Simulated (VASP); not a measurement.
Set up this calculation in VASP 6.6.1, as the native input.

| Item | Value |
| --- | --- |
| Task | electric field gradients |
| Functional | PBE |
| Potentials or basis | VASP PAW PBE potentials, release 64 (Na_pv, I) |
| Cutoff | 400 eV |
| k mesh | 7 × 7 × 7 |
| Occupations | fermi-dirac, width 0.01 eV |
| Spin | no spin polarisation |
| Dipole correction | no |
| Further INCAR settings | ALGO = Normal; EDIFF = 1e-08; NBANDS = 14 |

The structure of NaI lies in POSCAR:

```
NaI
1.0
    0.0000000000      3.2364000000      3.2364000000
    3.2364000000      0.0000000000      3.2364000000
    3.2364000000      3.2364000000      0.0000000000
Na I
1 1
Direct
    0.0000000000      0.0000000000      0.0000000000
    0.5185391175      0.5185391175      0.4814608825
```

This cell differs from its parent crystal: atom 2 (I) moved by [0.0, 0.0, 0.12] A.

The input as run:

INCAR

```
ALGO = Normal ; EDIFF = 1E-8
ENCUT = 400 ; GGA = PE
GGA_COMPAT = F ; ISIF = 2
ISMEAR = -1 ; LASPH = T
LCHARG = F ; LEFG = T
LREAL = F ; LWAVE = F
NBANDS = 14 ; NELM = 120
PREC = Accurate ; SIGMA = 0.01
```

KPOINTS

```
k-points
0
Gamma
  7 7 7
```

Potentials or basis: VASP PAW PBE potentials, release 64 (Na_pv, I).

Run with:

```console
$ cat potpaw_PBE.64/Na_pv/POTCAR potpaw_PBE.64/I/POTCAR > POTCAR
$ mpirun -np 1 vasp_std > vasp.out
```

It gave:

* Pressure: 0.4 GPa
* Largest force: 0.114 eV/Å
* Band gap on the k mesh: 3.64 eV
* Largest electric field gradient by atom: Na -0.4; I -1.8 V/Å²

Caveat: the cell differs from its parent crystal (atom 2 (I) moved by [0.0, 0.0, 0.12] A); without QUAD_EFG the Cq values of the log hold for a quadrupole moment of 1 mb, not for the nuclei; spin-orbit coupling is left out, which moves the levels of the heavy elements.

It took 15 s on 1 thread of Intel(R) Xeon(R) Platinum 8488C (Sapphire Rapids), on a shared host, peak memory 0.18 GiB.
